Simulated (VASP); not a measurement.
# MgCd3Te4 (P-43m) in VASP: further runs, part 2 of 2

VASP 6.6.1. The steps go on from the part before.

### 4 Single point, PBE

This run uses another cell than the first one, of 34.88 Å³/atom.

Contents of INCAR:

```
  ALGO = Normal
  EDIFF = 1E-6
  ENCUT = 520
  GGA = PE
  ISIF = 2
  ISMEAR = 0
  LASPH = True
  LCHARG = False
  LREAL = False
  LWAVE = False
  NBANDS = 41
  NELM = 80
  PREC = Accurate
  SIGMA = 0.01
```

Contents of KPOINTS:

```
k-points
0
Gamma
  4 4 4
```

Contents of POSCAR:

```
MgCd3Te4
1.0
    6.5344015448      0.0000000000      0.0000000000
    0.0000000000      6.5344015448      0.0000000000
    0.0000000000      0.0000000000      6.5344015448
Mg Te Cd
1 4 3
Direct
    0.0000000000      0.0000000000      0.0000000000
    0.2473491483      0.2473491483      0.2473491483
    0.7526508517      0.7526508517      0.2473491483
    0.7526508517      0.2473491483      0.7526508517
    0.2473491483      0.7526508517      0.7526508517
    0.5000000000      0.5000000000      0.0000000000
    0.5000000000      0.0000000000      0.5000000000
    0.0000000000      0.5000000000      0.5000000000
```

Potentials or basis: VASP PAW PBE potentials, release 64 (Mg, Te, Cd).

Run with:

```sh
> cat potpaw_PBE.64/Mg/POTCAR potpaw_PBE.64/Te/POTCAR potpaw_PBE.64/Cd/POTCAR > POTCAR
> mpirun -np 1 vasp_std > vasp.out
```

OUTCAR:

```text
EDIFF = 1E-6
   ENCUT = 520
   GGA = PE
   ISIF = 2
   ISMEAR = 0
   LASPH = True
   LREAL = False
   NELM = 80
   PREC = Accurate

 ion  position               nearest neighbor table
   1  0.000  0.000  0.000-   2 2.80   3 2.80   4 2.80   5 2.80
   2  0.247  0.247  0.247-   1 2.80   6 2.84   7 2.84   8 2.84
   3  0.753  0.753  0.247-   1 2.80   6 2.84   7 2.84   8 2.84
   4  0.753  0.247  0.753-   1 2.80   6 2.84   7 2.84   8 2.84
   5  0.247  0.753  0.753-   1 2.80   6 2.84   7 2.84   8 2.84
   6  0.500  0.500  0.000-   2 2.84   3 2.84   4 2.84   5 2.84
   7  0.500  0.000  0.500-   2 2.84   3 2.84   4 2.84   5 2.84
   8  0.000  0.500  0.500-   2 2.84   3 2.84   4 2.84   5 2.84

  LATTYP: Found a simple cubic cell.
 ALAT       =     6.5344015448

  Lattice vectors:

 A1 = (   6.5344015448,   0.0000000000,   0.0000000000)
 A2 = (   0.0000000000,   6.5344015448,   0.0000000000)
 A3 = (   0.0000000000,   0.0000000000,   6.5344015448)

[... 174 lines left out ...]
 val. band max:        1.9832941184   @ k =   0.0000   0.0000   0.0000
 cond. band min:       3.0661329253   @ k =   0.0000   0.0000   0.0000
 fundamental gap:      1.0828388070
 Fermi energy:         2.0618681467

 k-point     1 :       0.0000    0.0000    0.0000
  band No.  band energies     occupation
      1      -8.7879      2.00000
      2      -8.2538      2.00000
      3      -8.2538      2.00000
      4      -8.2538      2.00000
      5      -6.0041      2.00000
      6      -6.0041      2.00000
[... 429 lines left out ...]
     40       7.3466      0.00000
     41       7.3611      0.00000

------------------------ aborting loop because EDIFF is reached ----------------------------------------

  FORCE on cell =-STRESS in cart. coord.  units (eV):
  Direction    XX          YY          ZZ          XY          YZ          ZX
  --------------------------------------------------------------------------------------
  -------------------------------------------------------------------------------------
  Total        1.8010841      1.8010841      1.8010841     -0.0000000     -0.0000000     -0.0000000
  in kB       10.3425378     10.3425378     10.3425378     -0.0000000     -0.0000000     -0.0000000
  external PRESSURE =      10.3425378 kB  Pullay stress =       0.0000000 kB

 VOLUME and BASIS-vectors are now :
 -----------------------------------------------------------------------------
  energy-cutoff  :      520.00
  volume of cell :      279.01
      direct lattice vectors                 reciprocal lattice vectors
     6.534401545  0.000000000  0.000000000     0.153036203  0.000000000  0.000000000
     0.000000000  6.534401545  0.000000000     0.000000000  0.153036203  0.000000000
     0.000000000  0.000000000  6.534401545     0.000000000  0.000000000  0.153036203

 POSITION                                       TOTAL-FORCE (eV/Angst)
 -----------------------------------------------------------------------------------
      0.00000      0.00000      0.00000         0.000000      0.000000     -0.000000
      1.61628      1.61628      1.61628        -0.023463     -0.023463     -0.023463
      4.91812      4.91812      1.61628         0.023463      0.023463     -0.023463
      4.91812      1.61628      4.91812         0.023463     -0.023463      0.023463
      1.61628      4.91812      4.91812        -0.023463      0.023463      0.023463
      3.26720      3.26720      0.00000         0.000000      0.000000     -0.000000
      3.26720      0.00000      3.26720         0.000000      0.000000     -0.000000
      0.00000      3.26720      3.26720        -0.000000      0.000000     -0.000000
 -----------------------------------------------------------------------------------
    total drift:                               -0.000000     -0.000000     -0.000000

  FREE ENERGIE OF THE ION-ELECTRON SYSTEM (eV)
  ---------------------------------------------------
  free  energy   TOTEN  =       -20.7966147379 eV

  energy  without entropy=      -20.7966147379  energy(sigma->0) =      -20.79661474
```

OSZICAR:

```text
N       E                     dE             d eps       ncg     rms          rms(c)
DAV:   1     0.374378737548E+03    0.37438E+03   -0.26549E+04   820   0.128E+03
DAV:   2     0.138223623200E+01   -0.37300E+03   -0.35852E+03   945   0.291E+02
DAV:   3    -0.213327939931E+02   -0.22715E+02   -0.22577E+02   945   0.712E+01
DAV:   4    -0.217253067191E+02   -0.39251E+00   -0.39223E+00   997   0.850E+00
DAV:   5    -0.217305338404E+02   -0.52271E-02   -0.52268E-02   995   0.108E+00    0.924E+00
DAV:   6    -0.208484576559E+02    0.88208E+00   -0.18776E+00   918   0.972E+00    0.760E+00
DAV:   7    -0.207889745415E+02    0.59483E-01   -0.74599E-01   880   0.327E+00    0.313E+00
DAV:   8    -0.207941513323E+02   -0.51768E-02   -0.52908E-02   912   0.179E+00    0.107E+00
DAV:   9    -0.207964080739E+02   -0.22567E-02   -0.72156E-03   921   0.650E-01    0.244E-01
DAV:  10    -0.207963610011E+02    0.47073E-04   -0.11620E-03   913   0.261E-01    0.129E-01
DAV:  11    -0.207966468888E+02   -0.28589E-03   -0.11432E-03   948   0.185E-01    0.620E-02
DAV:  12    -0.207966052329E+02    0.41656E-04   -0.17931E-04   913   0.105E-01    0.388E-02
DAV:  13    -0.207966074473E+02   -0.22143E-05   -0.20855E-05   890   0.145E-02    0.989E-03
DAV:  14    -0.207966145021E+02   -0.70548E-05   -0.12370E-05   812   0.125E-02    0.667E-03
DAV:  15    -0.207966147379E+02   -0.23578E-06   -0.17067E-07   599   0.236E-03
   1 F= -.20796615E+02 E0= -.20796615E+02  d E =-.406963E-30
```

stdout:

```text
POSCAR found type information on POSCAR MgTeCd
 POSCAR found :  3 types and       8 ions
 scaLAPACK will be used
 LDA part: xc-table for (Slater+PW92), standard interpolation
 POSCAR, INCAR and KPOINTS ok, starting setup
 FFT: planning ... GRIDC
 FFT: planning ... GRID_SOFT
 FFT: planning ... GRID
 WAVECAR not read
 entering main loop
```

Run time: 86 s. Hardware: 1 thread of AMD EPYC 9R45 (Zen 5), shared host; peak memory 0.37 GiB.

Results:

```
Free energy            : -20.7966 eV
Pressure               : 1.0 GPa
Largest force          : 0.041 eV/Å
Band gap on the k mesh : 1.08 eV
```

Forces in eV/Å, atoms in the order of the input:
```
Mg   0.000  0.000  0.000
Te  -0.023 -0.023 -0.023
Te   0.023  0.023 -0.023
Te   0.023 -0.023  0.023
Te  -0.023  0.023  0.023
Cd   0.000  0.000  0.000
Cd   0.000  0.000  0.000
Cd   0.000  0.000  0.000
```

Caveat: spin-orbit coupling is left out, which moves the levels of the heavy elements.

### 5 Single point, PBE

This run uses another cell than the first one, of 35.79 Å³/atom.

Contents of INCAR:

```
ALGO = Normal
EDIFF = 1E-7
ENCUT = 520
GGA = PE
ISIF = 2
ISMEAR = 0
LASPH = T
LCHARG = F
LREAL = F
LWAVE = F
NBANDS = 41
NELM = 60
PREC = Accurate
SIGMA = 0.01
```

KPOINTS is that of step 4.

Contents of POSCAR:

```
MgCd3Te4
1.0
    6.5911459681      0.0000000000      0.0000000000
    0.0000000000      6.5911459681      0.0000000000
    0.0000000000      0.0000000000      6.5911459681
Mg Te Cd
1 4 3
Direct
    0.0000000000      0.0000000000      0.0000000000
    0.2472029275      0.2472029275      0.2472029275
    0.7527970725      0.7527970725      0.2472029275
    0.7527970725      0.2472029275      0.7527970725
    0.2472029275      0.7527970725      0.7527970725
    0.5000000000      0.5000000000      0.0000000000
    0.5000000000      0.0000000000      0.5000000000
    0.0000000000      0.5000000000      0.5000000000
```

Potentials or basis: VASP PAW PBE potentials, release 64 (Mg, Te, Cd).

Run with:

```sh
> cat potpaw_PBE.64/Mg/POTCAR potpaw_PBE.64/Te/POTCAR potpaw_PBE.64/Cd/POTCAR > POTCAR
> mpirun -np 1 vasp_std > vasp.out
```

OUTCAR:

```text
EDIFF = 1E-7
   ENCUT = 520
   GGA = PE
   ISIF = 2
   ISMEAR = 0
   LASPH = T
   LREAL = F
   NELM = 60
   PREC = Accurate

 ion  position               nearest neighbor table
   1  0.000  0.000  0.000-   2 2.82   3 2.82   4 2.82   5 2.82
   2  0.247  0.247  0.247-   1 2.82   6 2.86   7 2.86   8 2.86
   3  0.753  0.753  0.247-   1 2.82   6 2.86   7 2.86   8 2.86
   4  0.753  0.247  0.753-   1 2.82   6 2.86   7 2.86   8 2.86
   5  0.247  0.753  0.753-   1 2.82   6 2.86   7 2.86   8 2.86
   6  0.500  0.500  0.000-   2 2.86   3 2.86   4 2.86   5 2.86
   7  0.500  0.000  0.500-   2 2.86   3 2.86   4 2.86   5 2.86
[... 636 lines left out ...]
  Total        0.1119409      0.1119409      0.1119409     -0.0000000     -0.0000000     -0.0000000
  in kB        0.6263494      0.6263494      0.6263494     -0.0000000     -0.0000000     -0.0000000
  external PRESSURE =       0.6263494 kB  Pullay stress =       0.0000000 kB

 VOLUME and BASIS-vectors are now :
 -----------------------------------------------------------------------------
  energy-cutoff  :      520.00
  volume of cell :      286.34
      direct lattice vectors                 reciprocal lattice vectors
     6.591145968  0.000000000  0.000000000     0.151718685  0.000000000  0.000000000
     0.000000000  6.591145968  0.000000000     0.000000000  0.151718685  0.000000000
     0.000000000  0.000000000  6.591145968     0.000000000  0.000000000  0.151718685

 POSITION                                       TOTAL-FORCE (eV/Angst)
 -----------------------------------------------------------------------------------
      0.00000      0.00000      0.00000        -0.000000      0.000000     -0.000000
      1.62935      1.62935      1.62935        -0.008184     -0.008184     -0.008184
      4.96180      4.96180      1.62935         0.008184      0.008184     -0.008184
      4.96180      1.62935      4.96180         0.008184     -0.008184      0.008184
      1.62935      4.96180      4.96180        -0.008184      0.008184      0.008184
      3.29557      3.29557      0.00000        -0.000000      0.000000      0.000000
      3.29557      0.00000      3.29557        -0.000000      0.000000      0.000000
      0.00000      3.29557      3.29557        -0.000000      0.000000     -0.000000
 -----------------------------------------------------------------------------------
    total drift:                               -0.000000     -0.000000      0.000000

  FREE ENERGIE OF THE ION-ELECTRON SYSTEM (eV)
  ---------------------------------------------------
  free  energy   TOTEN  =       -20.8215166053 eV

  energy  without entropy=      -20.8215166053  energy(sigma->0) =      -20.82151661
```

OSZICAR:

```text
N       E                     dE             d eps       ncg     rms          rms(c)
DAV:   1     0.368508354589E+03    0.36851E+03   -0.26314E+04   820   0.128E+03
DAV:   2     0.198355657965E+01   -0.36652E+03   -0.35184E+03   934   0.286E+02
DAV:   3    -0.213447889664E+02   -0.23328E+02   -0.23157E+02   949   0.713E+01
[... 11 lines left out ...]
DAV:  15    -0.208215161514E+02    0.29851E-05   -0.54656E-06   913   0.134E-02    0.357E-03
DAV:  16    -0.208215161857E+02   -0.34305E-07   -0.12868E-06   881   0.416E-03    0.373E-03
DAV:  17    -0.208215164960E+02   -0.31036E-06   -0.20954E-07   711   0.278E-03    0.174E-03
DAV:  18    -0.208215166592E+02   -0.16321E-06   -0.24888E-07   708   0.202E-03    0.273E-03
DAV:  19    -0.208215166053E+02    0.53916E-07   -0.49035E-08   518   0.140E-03
   1 F= -.20821517E+02 E0= -.20821517E+02  d E =-.672940E-13
```

It took 1.8 min on 1 thread of AMD EPYC 9R45 (Zen 5), shared host; peak memory 0.37 GiB.

Results:

```
Free energy            : -20.8215 eV
Pressure               : 0.1 GPa
Largest force          : 0.014 eV/Å
Band gap on the k mesh : 1.00 eV
```

Forces in eV/Å, atoms in the order of the input:
```
Mg   0.000  0.000  0.000
Te  -0.008 -0.008 -0.008
Te   0.008  0.008 -0.008
Te   0.008 -0.008  0.008
Te  -0.008  0.008  0.008
Cd   0.000  0.000  0.000
Cd   0.000  0.000  0.000
Cd   0.000  0.000  0.000
```

Caveat: spin-orbit coupling is left out, which moves the levels of the heavy elements.

### 6 The runs side by side

| cell | gap on the mesh (eV) | pressure (GPa) | largest force (eV/Å) |
| --- | --- | --- | --- |
| a = 6.457 Å, 8 atoms, atomic positions A | 1.20 | 2.6 | 0.05 |
| a = 6.525 Å, 8 atoms, atomic positions A | 1.10 | 1.2 | 0.03 |
| a = 6.534 Å, 8 atoms, atomic positions B | 1.08 | 1.0 | 0.04 |
| a = 6.591 Å, 8 atoms, atomic positions A | 1.00 | 0.1 | 0.01 |

Alike in all rows: task single point; level PBE; potentials or basis VASP PAW PBE potentials, release 64 (Mg, Te, Cd); no spin polarisation; k mesh 4 × 4 × 4; cutoff (eV) 520; smearing gaussian 0.01 eV.

Caveats: spin-orbit coupling is left out, which moves the levels of the heavy elements.

Absolute energies hang on the potentials; compare differences alone.
